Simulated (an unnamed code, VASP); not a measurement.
# One calculation of MgO, two programs

```xyz
2
Lattice="3.2080 0.0000 0.0000 -1.6040 2.7782 0.0000 0.0000 0.0000 28.0000" Properties=species:S:1:pos:R:3 pbc="T T T"
Mg    0.0000    1.8521   14.2855
O     1.6040    0.9261   13.7145
```

Alike in both runs: task single point; functional LDA; k mesh 9 × 9 × 1; occupations gaussian, width 0.02 eV; no spin polarisation.

```csv
,VASP,unnamed code
version,VASP 6.6.1,unnamed code
potentials or method,"VASP PAW LDA potentials, release 64 (Mg, O), cutoff 520 eV","scalar-relativistic, plane waves, PAW"
valence electrons in the cell,8,16
```

|  | VASP | unnamed code | unnamed code less VASP |
| --- | --- | --- | --- |
| gap on the k mesh at the Fermi level (eV) | 1.60 | 1.63 | +0.023 |
| least direct gap on the mesh (eV) | 1.60 | 1.63 | +0.023 |
| rms of the force components (eV/Å) | 1.662 | 1.644 | -0.0180 |

LDA's correlation is that of Perdew and Zunger in VASP and of Perdew and Wang (1992) in the unnamed code. Atom by atom the forces differ by 0.018 eV/Å (rms over components). VASP's potentials hold 8 valence electrons a cell and the unnamed code's 16, so a difference there can come from the potentials and not from the codes.

How long it took:

|  | VASP | unnamed code |
| --- | --- | --- |
| wall time | not given | 0.66 s |
| run on | 1 core | 4 threads |
| processor | Intel Xeon Platinum 8175M (Skylake/Cascade Lake) | Intel Xeon 6975P-C (Granite Rapids) |
| launch command | `mpirun -np 1 vasp_std > vasp.out` | `dft run input.yaml --threads 4 --pin off --max-ram 12288MiB --backend cpu --events-out ev --progress --plain --runs-dir out` |

Each run was timed once on a shared host, so it is rough. A time includes anything else that the run computed. The unnamed code was a development build.
